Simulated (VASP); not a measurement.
# SiBN2 (P4/mmm) in VASP: a series of runs

Runs on SiBN2. Level: PBE. Tasks: single point.

Program: VASP 6.6.1. These are calculated values, not measurements. Logs are shortened: lines on timing, memory, paths and dates and some standing lists are left out, and cuts for length are marked.

## (1) The cell of the first run

The structure is tetragonal, space group P4/mmm (No. 123). Conventional cell: a = 2.513 Å, b = 2.513 Å, c = 4.805 Å, α = 90.00°, β = 90.00°, γ = 90.00°. Within 2.8 Å of Si (site symmetry 4/mmm) lie 8 N at 2.14 Å and 2 B at 2.40 Å and 4 Si at 2.51 Å. B (site symmetry 4/mmm) has 8 N at 2.15 Å and 2 Si at 2.40 Å and 4 B at 2.51 Å within 2.9 Å. N (site symmetry 4mm) has 4 Si at 2.14 Å and 4 B at 2.15 Å and 6 N at 2.37 to 2.51 Å within 2.8 Å.

The cell was generated, and may not be a known phase.

## (2) Single point, PBE

INCAR

```
PREC     = Accurate       # precision mode
ENCUT    = 600            # plane-wave cutoff, eV
EDIFF    = 1E-6           # SCF threshold, eV
ISMEAR   = 0              # smearing method
SIGMA    = 0.2            # smearing width, eV
LREAL    = False          # projectors in reciprocal space
LASPH    = True           # aspherical terms in the spheres
NELM     = 120            # most SCF steps
ALGO     = Normal         # electronic algorithm
ISIF     = 2              # what is computed and relaxed
LWAVE    = False          # write WAVECAR
LCHARG   = False          # write CHGCAR
GGA      = PE             # functional
NBANDS   = 16             # bands
GGA_COMPAT= False
```

KPOINTS

```
regular mesh
0
Gamma
  7 7 4
```

POSCAR

```
SiBN2
1.0
    2.5126652106      0.0000000000      0.0000000000
    0.0000000000      2.5126652106      0.0000000000
    0.0000000000      0.0000000000      4.8054859587
Si B N
1 1 2
Direct
    0.5000000000      0.5000000000      0.5000000000
    0.5000000000      0.5000000000      0.0000000000
    0.0000000000      0.0000000000      0.7464538919
    0.0000000000      0.0000000000      0.2535461081
```

Potentials or basis: VASP PAW PBE potentials, release 64 (Si, B, N).

Launch:

```sh
$ cat potpaw_PBE.64/Si/POTCAR potpaw_PBE.64/B/POTCAR potpaw_PBE.64/N/POTCAR > POTCAR
$ mpirun -np 1 vasp_std > vasp.out
```

OUTCAR:

```text
PREC = Accurate
   ENCUT = 600
   EDIFF = 1E-6
   ISMEAR = 0
   LREAL = False
   LASPH = True
   NELM = 120
   ISIF = 2
   GGA = PE

 ion  position               nearest neighbor table
   1  0.500  0.500  0.500-   3 2.14   4 2.14   3 2.14   4 2.14   3 2.14   4 2.14   3 2.14   4 2.14
                             2 2.40   2 2.40
   2  0.500  0.500  0.000-   1 2.40   1 2.40
   3  0.000  0.000  0.746-   1 2.14   1 2.14   1 2.14   1 2.14
   4  0.000  0.000  0.254-   1 2.14   1 2.14   1 2.14   1 2.14

  LATTYP: Found a simple tetragonal cell.
 ALAT       =     2.5126652106
 C/A-ratio  =     1.9125054697

  Lattice vectors:

 A1 = (   2.5126652106,   0.0000000000,   0.0000000000)
 A2 = (   0.0000000000,   2.5126652106,   0.0000000000)
 A3 = (   0.0000000000,   0.0000000000,   4.8054859587)

Analysis of symmetry for initial positions (statically):
=====================================================================
 Subroutine PRICEL returns:
 Original cell was already a primitive cell.

 Routine SETGRP: Setting up the symmetry group for a
 simple tetragonal supercell.

 Subroutine GETGRP returns: Found 16 space group operations
 (whereof 16 operations were pure point group operations)
 out of a pool of 16 trial point group operations.

The static configuration has the point symmetry D_4h.

Analysis of symmetry for dynamics (positions and initial velocities):
=====================================================================
 Subroutine PRICEL returns:
 Original cell was already a primitive cell.

 Routine SETGRP: Setting up the symmetry group for a
 simple tetragonal supercell.

 Subroutine GETGRP returns: Found 16 space group operations
 (whereof 16 operations were pure point group operations)
 out of a pool of 16 trial point group operations.

The dynamic configuration has the point symmetry D_4h.

 Subroutine INISYM returns: Found 16 space group operations
 (whereof 16 operations are pure point group operations),
 and found     1 'primitive' translations

----------------------------------------------------------------------------------------

                                     Primitive cell

  volume of cell :      30.3394

  direct lattice vectors                    reciprocal lattice vectors
     2.512665211  0.000000000  0.000000000     0.397983781  0.000000000  0.000000000
     0.000000000  2.512665211  0.000000000     0.000000000  0.397983781  0.000000000
     0.000000000  0.000000000  4.805485959     0.000000000  0.000000000  0.208095499

  length of vectors
     2.512665211  2.512665211  4.805485959     0.397983781  0.397983781  0.208095499

  position of ions in fractional coordinates (direct lattice)
     0.500000000  0.500000000  0.500000000
     0.500000000  0.500000000  0.000000000
     0.000000000  0.000000000  0.746453892
     0.000000000  0.000000000  0.253546108

  ion indices of the primitive-cell ions
   primitive index   ion index
                 1           1
                 2           2
                 3           3
                 4           4

----------------------------------------------------------------------------------------

 KPOINTS: regular mesh

Automatic generation of k-mesh.
 Grid dimensions read from file:
 generate k-points for:    7    7    4

 Generating k-lattice:

  Cartesian coordinates                     Fractional coordinates (reciprocal lattice)
     0.056854826  0.000000000  0.000000000     0.142857143  0.000000000  0.000000000
     0.000000000  0.056854826  0.000000000     0.000000000  0.142857143  0.000000000
     0.000000000  0.000000000  0.052023875     0.000000000  0.000000000  0.250000000

  Length of vectors
     0.056854826  0.056854826  0.052023875

  Shift w.r.t. Gamma in fractional coordinates (k-lattice)
     0.000000000  0.000000000  0.000000000

 Subroutine IBZKPT returns following result:
 ===========================================

 Found     30 irreducible k-points:

 Following reciprocal coordinates:
            Coordinates               Weight
  0.000000  0.000000  0.000000      1.000000
  0.142857  0.000000  0.000000      4.000000
  0.285714  0.000000  0.000000      4.000000
  0.428571  0.000000  0.000000      4.000000
  0.142857  0.142857  0.000000      4.000000
  0.285714  0.142857  0.000000      8.000000
[... 16 lines left out ...]
  0.285714  0.000000  0.500000      4.000000
  0.428571  0.000000  0.500000      4.000000
 [... further k-points ...]
   k-points           NKPTS =     30   k-points in BZ     NKDIM =     30   number of bands    NBANDS=     16
   number of dos      NEDOS =    301   number of ions     NIONS =      4
   total plane-waves  NPLWV =  16000
   dimension x,y,z NGX =    20 NGY =   20 NGZ =   40
   dimension x,y,z NGXF=    40 NGYF=   40 NGZF=   80
   ions per type =               1   1   2
   NGX,Y,Z   is equivalent  to a cutoff of  13.23, 13.23, 13.84 a.u.
   NGXF,Y,Z  is equivalent  to a cutoff of  26.47, 26.47, 27.68 a.u.
 SYSTEM =  unknown system
   PREC   = accura    normal or accurate (medium, high low for compatibility)
   ISTART =      0    job   : 0-new  1-cont  2-samecut
   ICHARG =      2    charge: 1-file 2-atom 10-const
   ISPIN  =      1    spin polarized calculation?
   LNONCOLLINEAR =      F non collinear calculations
   LSORBIT =      F    spin-orbit coupling
   LASPH  =      T    aspherical Exc in radial PAW
   ENCUT  =  600.0 eV  44.10 Ry    6.64 a.u.   5.02  5.02  9.60*2*pi/ulx,y,z
   NELM   =    120;   NELMIN=  2; NELMDL= -5     # of ELM steps
   EDIFF  = 0.1E-05   stopping-criterion for ELM
   LREAL  =      F    real-space projection
   EDIFFG = 0.1E-04   stopping-criterion for IOM
   NSW    =      0    number of steps for IOM
   IBRION =     -1    ionic relax: 0-MD 1-quasi-New 2-CG
   NFREE  =      0    steps in history (QN), initial steepest desc. (CG)
   ISIF   =      2    stress and relaxation
   ISYM   =      2    0-nonsym 1-usesym 2-fastsym
   POTIM  = 0.5000    time-step for ionic-motion
   TEBEG  =    0.0;   TEEND  =   0.0 temperature during run
   PSTRESS=    0.0 pullay stress
   NELECT =      17.0000    total number of electrons
   NUPDOWN=      -1.0000    fix difference up-down
   EMIN   =  10.00;   EMAX   =-10.00  energy-range for DOS
   EFERMI =   0.00;   METHOD = LEGACY
   ISMEAR =     0;   SIGMA  =   0.20  broadening in eV -4-tet -1-fermi 0-gaus
   EFERMI_NEDOS =   21; number of points for ismear=-14 and -15
   IALGO  =     38    algorithm
   IMIX   =      4    mixing-type and parameters
     AMIX     =   0.40;   BMIX     =  1.00
     AMIX_MAG =   1.60;   BMIX_MAG =  1.00
  volume/ion in A,a.u.               =       7.58        51.19
  Fermi-wavevector in a.u.,A,eV,Ry     =   1.349653  2.550475 24.783890  1.821565
  Thomas-Fermi vector in A             =   2.477223
   LORBIT       =      0    0 simple, 1 ext, 2 COOP (PROOUT), +10 PAW based schemes
   GGA     = PE    functional components
   LHFCALC =     F    Hartree Fock is set to
   AEXX    =    0.0000 exact exchange contribution
   IVDW    =     0    specifies the selected vdW correction
   LEPSILON=     F    determine dielectric tensor
   LRPA    =     F    only Hartree local field effects (RPA)
 non-spin polarized calculation
 Gauss-broadening in eV      SIGMA  =   0.20
  energy-cutoff  :      600.00
  volume of cell :       30.34
 maximum number of plane-waves:      1022
   NGX = 11   NGY = 11   NGZ = 19

 number of electron      17.0000003 magnetization

 Free energy of the ion-electron system (eV)
  ---------------------------------------------------
  ext. energy  EPLUGINS =         0.00000000
  ---------------------------------------------------
  free energy    TOTEN  =       -21.23739091 eV

  energy without entropy =      -21.20785902  energy(sigma->0) =      -21.22262497

 E-fermi :  10.2477     XC(G=0): -12.7895

 val. band max:       10.2051160329   @ k =   0.4286   0.0000   0.5000
 cond. band min:      10.3151706770   @ k =   0.2857   0.0000   0.0000
 fundamental gap:      0.1100546441
 Fermi energy:        10.2476921945

 k-point     1 :       0.0000    0.0000    0.0000
  band No.  band energies     occupation
      1      -9.9842      2.00000
      2      -6.2133      2.00000
      3      -1.5051      2.00000
      4       7.6158      2.00000
      5       7.6158      2.00000
      6       8.7641      2.00000
[... 8 lines left out ...]
     15      18.8841      0.00000
     16      22.0348      0.00000

 k-point     2 :       0.1429    0.0000    0.0000
  band No.  band energies     occupation
      1      -9.6013      2.00000
      2      -5.8755      2.00000
      3      -1.1208      2.00000
      4       4.7991      2.00000
      5       7.4929      2.00000
      6       7.8816      2.00000
[... 8 lines left out ...]
     15      19.3808      0.00000
     16      21.6638      0.00000

 k-point     3 :       0.2857    0.0000    0.0000
  band No.  band energies     occupation
      1      -8.5098      2.00000
      2      -4.9309      2.00000
      3      -0.0235      2.00000
      4       1.0993      2.00000
      5       4.3867      2.00000
      6       8.5754      2.00000
[... 8 lines left out ...]
     15      20.3841      0.00000
     16      20.8421      0.00000

 k-point     4 :       0.4286    0.0000    0.0000
  band No.  band energies     occupation
      1      -7.0872      2.00000
      2      -3.7810      2.00000
      3      -1.7430      2.00000
      4       1.4184      2.00000
      5       2.0075      2.00000
      6       6.6451      2.00000
[... 8 lines left out ...]
     15      20.4458      0.00000
     16      21.4082      0.00000
[... 324 lines left out ...]
 k-point    22 :       0.1429    0.0000    0.5000
  band No.  band energies     occupation
      1      -8.9099      2.00000
      2      -7.5592      2.00000
      3       3.1881      2.00000
      4       3.4243      2.00000
      5       5.6575      2.00000
      6       6.3310      2.00000
[... 8 lines left out ...]
     15      19.0648      0.00000
     16      22.0286      0.00000

 k-point    23 :       0.2857    0.0000    0.5000
  band No.  band energies     occupation
      1      -7.8115      2.00000
      2      -6.5616      2.00000
      3       1.8674      2.00000
      4       2.6207      2.00000
      5       4.2548      2.00000
      6       4.6105      2.00000
[... 8 lines left out ...]
     15      19.1399      0.00000
     16      21.5004      0.00000

 k-point    24 :       0.4286    0.0000    0.5000
  band No.  band energies     occupation
      1      -6.3863      2.00000
      2      -5.3036      2.00000
      3      -0.9631      2.00000
      4       0.1693      2.00000
      5       5.4514      2.00000
      6       5.4684      2.00000
[... 8 lines left out ...]
     15      18.9798      0.00000
     16      20.7297      0.00000

 [... further k-points ...]

------------------------ aborting loop because EDIFF is reached ----------------------------------------

  FORCE on cell =-STRESS in cart. coord.  units (eV):
  Direction    XX          YY          ZZ          XY          YZ          ZX
  --------------------------------------------------------------------------------------
  -------------------------------------------------------------------------------------
  Total       -0.0544566     -0.0544566     -0.0367124      0.0000000      0.0000000      0.0000000
  in kB       -2.8757721     -2.8757721     -1.9387274      0.0000000      0.0000000      0.0000000
  external PRESSURE =      -2.5634238 kB  Pullay stress =       0.0000000 kB

 VOLUME and BASIS-vectors are now :
 -----------------------------------------------------------------------------
  energy-cutoff  :      600.00
  volume of cell :       30.34
      direct lattice vectors                 reciprocal lattice vectors
     2.512665211  0.000000000  0.000000000     0.397983781  0.000000000  0.000000000
     0.000000000  2.512665211  0.000000000     0.000000000  0.397983781  0.000000000
     0.000000000  0.000000000  4.805485959     0.000000000  0.000000000  0.208095499

 POSITION                                       TOTAL-FORCE (eV/Angst)
 -----------------------------------------------------------------------------------
      1.25633      1.25633      2.40274         0.000000      0.000000      0.000000
      1.25633      1.25633      0.00000         0.000000      0.000000      0.000000
      0.00000      0.00000      3.58707        -0.000000      0.000000      0.019041
      0.00000      0.00000      1.21841         0.000000      0.000000     -0.019041
 -----------------------------------------------------------------------------------
    total drift:                               -0.000000     -0.000000     -0.000000

  FREE ENERGIE OF THE ION-ELECTRON SYSTEM (eV)
  ---------------------------------------------------
  free  energy   TOTEN  =       -21.2373909141 eV

  energy  without entropy=      -21.2078590242  energy(sigma->0) =      -21.22262497
```

It took 15 s on 1 thread of Intel Xeon 8259CL, shared host; peak memory 0.15 GiB.

Results:

```
Free energy            : -21.2374 eV
Pressure               : -0.3 GPa
Largest force          : 0.019 eV/Å
Band gap on the k mesh : zero (an odd number of electrons rules out a gap without spin polarisation)
```

Forces in eV/Å, atoms in the order of the input:
```
Si   0.000  0.000  0.000
B    0.000  0.000  0.000
N    0.000  0.000  0.019
N    0.000  0.000 -0.019
```

Levels at points of the mesh, in eV from the Fermi level:
| k point | band 6 | band 7 | band 8 | band 9 | band 10 | band 11 |
| --- | --- | --- | --- | --- | --- | --- |
| (0.00, 0.00, 0.00) | -1.48 | -0.78 | -0.55 | -0.55 | 2.53 | 5.48 |
| (0.00, 0.00, 0.50) | -1.81 | -1.70 | -1.70 | 0.70 | 1.44 | 6.28 |

## (3) Single point, PBE

This run uses another cell than the first one, of 7.37 Å³/atom.

INCAR

```
SYSTEM = SiBN2
PREC     = Accurate       ! precision mode
ENCUT    = 600            ! plane-wave cutoff, eV
EDIFF    = 1E-6           ! SCF threshold, eV
ISMEAR   = 0              ! smearing method
SIGMA    = 0.2            ! smearing width, eV
LREAL    = .False.        ! projectors in reciprocal space
LASPH    = .True.         ! aspherical terms in the spheres
NELM     = 120            ! most SCF steps
ALGO     = Normal         ! electronic algorithm
ISIF     = 2              ! what is computed and relaxed
LWAVE    = .False.        ! write WAVECAR
LCHARG   = .False.        ! write CHGCAR
GGA      = PE             ! functional
NBANDS   = 16             ! bands
GGA_COMPAT= .False.
```

KPOINTS

```
Automatic mesh
0
Gamma
  6 6 5
  0 0 0
```

POSCAR

```
SiBN2
1.0
    2.8139357366      0.0000000000      0.0000000000
    0.0000000000      2.8139357366      0.0000000000
    0.0000000000      0.0000000000      3.7220971435
Si B N
1 1 2
Direct
    0.0000000000      0.0000000000      0.0000000000
    0.5000000000      0.5000000000      0.5000000000
    0.0000000000      0.0000000000      0.5000000000
    0.5000000000      0.5000000000      0.0000000000
```

Potentials or basis: VASP PAW PBE potentials, release 64 (Si, B, N).

Launch:

```sh
$ cat potpaw_PBE.64/Si/POTCAR potpaw_PBE.64/B/POTCAR potpaw_PBE.64/N/POTCAR > POTCAR
$ mpirun -np 1 vasp_std > vasp.out
```

Wall time 17 s (1 thread of Intel Xeon 8259CL, shared host); peak memory 0.14 GiB.

It converged, with:

```
Free energy            : -26.6938 eV
Pressure               : -0.7 GPa
Band gap on the k mesh : zero (an odd number of electrons rules out a gap without spin polarisation)
```

Stress tensor (GPa, compression positive):
```
-1.00  0.00  0.00
 0.00 -1.00  0.00
 0.00  0.00 -0.22
```

Levels at points of the mesh, in eV from the Fermi level:
```
           k point  band 5  band 6  band 7  band 8  band 9  band 10  band 11  band 12  band 13  band 14
(0.00, 0.00, 0.00)   -7.98   -4.85   -3.85   -3.75   -3.75     0.92     1.95     6.70     6.70     9.15
(0.50, 0.00, 0.00)   -9.15   -9.00   -5.98   -4.12    0.94     1.22     2.70     5.29     5.52     5.64
(0.50, 0.50, 0.00)   -8.04   -8.01   -6.69   -6.69   -3.19    -2.61     3.22     3.22     7.89     7.89
```

Caveat: the k points lie up to 0.37 Å⁻¹ apart, too coarse for converged energies and pressures of a metal.

## (4) Single point, PBE

This run uses another cell than the first one, of 7.44 Å³/atom.

INCAR

```
SYSTEM = SiBN2
PREC = Accurate
ENCUT = 600
EDIFF = 1E-6
ISMEAR = 0
SIGMA = 0.2
LREAL = .FALSE.
LASPH = .TRUE.
NELM = 120
ALGO = Normal
ISIF = 2
LWAVE = .FALSE.
LCHARG = .FALSE.
GGA = PE
NBANDS = 16
GGA_COMPAT = .FALSE.
```

KPOINTS

```
regular mesh
0
G
  6 6 6
  0 0 0
```

POSCAR

```
SiBN2
1.0
    3.4413850907      0.0000000000      0.0000000000
    0.0000000000      3.4413850907      0.0000000000
    0.0000000000      0.0000000000      2.5136521726
Si B N
1 1 2
Direct
    0.5000000000      0.5000000000      0.0000000000
    0.0000000000      0.0000000000      0.0000000000
    0.0000000000      0.5000000000      0.5000000000
    0.5000000000      0.0000000000      0.5000000000
```

Launch:

```sh
$ cat potpaw_PBE.64/Si/POTCAR potpaw_PBE.64/B/POTCAR potpaw_PBE.64/N/POTCAR > POTCAR
$ mpirun -np 1 vasp_std > vasp.out
```

Wall time 18 s (1 thread of Intel Xeon 8259CL, shared host); peak memory 0.15 GiB.

Results (log left out):

* Free energy: -21.5635 eV
* Pressure: -0.5 GPa
* Band gap on the k mesh: zero (an odd number of electrons rules out a gap without spin polarisation)

Levels at points of the mesh, in eV from the Fermi level:
| k point | band 5 | band 6 | band 7 | band 8 | band 9 | band 10 | band 11 | band 12 |
| --- | --- | --- | --- | --- | --- | --- | --- | --- |
| (0.00, 0.00, 0.00) | -4.12 | -2.85 | -2.01 | -2.01 | -0.54 | 0.45 | 6.97 | 6.97 |
| (0.50, 0.00, 0.00) | -6.47 | -6.14 | -1.37 | -1.06 | 2.76 | 3.34 | 3.95 | 6.17 |
| (0.50, 0.50, 0.00) | -0.78 | -0.78 | -0.66 | 0.41 | 2.69 | 2.69 | 5.13 | 5.38 |
| (0.00, 0.00, 0.50) | -5.46 | -5.17 | -1.42 | -1.42 | -0.95 | -0.18 | -0.18 | 2.08 |
| (0.50, 0.00, 0.50) | -5.04 | -4.25 | -3.99 | -2.55 | 0.39 | 0.77 | 1.44 | 2.64 |
| (0.50, 0.50, 0.50) | -8.97 | -8.33 | -4.72 | -4.46 | 0.49 | 1.20 | 6.92 | 6.92 |

Caveat: the k points lie up to 0.42 Å⁻¹ apart, too coarse for converged energies and pressures of a metal.

## (5) Summary

```tsv
cell	k mesh	gap on the mesh (eV)	pressure (GPa)
a = 2.513, b = 2.513, c = 4.805 Å, 4 atoms, atomic positions A	7 × 7 × 4	none	-0.3
a = 2.814, b = 2.814, c = 3.722 Å, 4 atoms, atomic positions B	6 × 6 × 5	none	-0.7
a = 3.441, b = 3.441, c = 2.514 Å, 4 atoms, atomic positions C	6 × 6 × 6	none	-0.5
```

Alike in all rows: task single point; level PBE; potentials or basis VASP PAW PBE potentials, release 64 (Si, B, N); no spin polarisation; cutoff (eV) 600; smearing gaussian 0.2 eV.

Caveats: some runs use coarse meshes.

Absolute energies hang on the potentials; compare differences alone.

The gap in the log of VASP goes by the Fermi energy; the results here count the filled bands.